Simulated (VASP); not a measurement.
Here is a VASP 6.6.1 calculation.

Contents of INCAR:

```
ALGO = Normal ; EDIFF = 1E-6
ENCUT = 500 ; GGA = CA
GGA_COMPAT = False ; ISIF = 2
ISMEAR = 0 ; ISPIN = 2
LASPH = True ; LCHARG = True
LDAU = True ; LDAUJ = 0 0
LDAUL = 3 -1 ; LDAUPRINT = 1
LDAUTYPE = 2 ; LDAUU = 6 0
LELF = True ; LMAXMIX = 6
LORBIT = 11 ; LREAL = False
LVHAR = True ; LWAVE = False
MAGMOM = 7.47 -0.2 -0.2 ; NBANDS = 26
NELM = 200 ; NUPDOWN = 6.6
PREC = Accurate ; SIGMA = 0.05
```

Contents of KPOINTS:

```
k-points
0
Gamma
  5 5 5
```

POSCAR

```
CmSe2
1.0
    0.0000000000      3.4046647951      3.4046647951
    3.4046647951      0.0000000000      3.4046647951
    3.4046647951      3.4046647951      0.0000000000
Cm Se
1 2
Direct
    0.0000000000      0.0000000000      0.0000000000
    0.2500000000      0.2500000000      0.2500000000
    0.7500000000      0.7500000000      0.7500000000
```

Potentials or basis: VASP PAW LDA potentials, release 64 (Cm, Se).

Command:

```bash
$ cat potpaw_LDA.64/Cm/POTCAR potpaw_LDA.64/Se/POTCAR > POTCAR
$ mpirun -np 1 vasp_std > vasp.out
```

(1) What does it give for the pressure?

## Answers

(1) -0.2 GPa.

Caveat: the magnetic or orbital state may not be the lowest; the total moment is fixed, so each spin has its own Fermi level and the state may be an excited one.

Timing: the LDA+U single point behind this (3 atoms in its input) took 2.3 min (wall time) on one MPI rank of Intel Xeon 8259CL. The host was shared with other jobs.
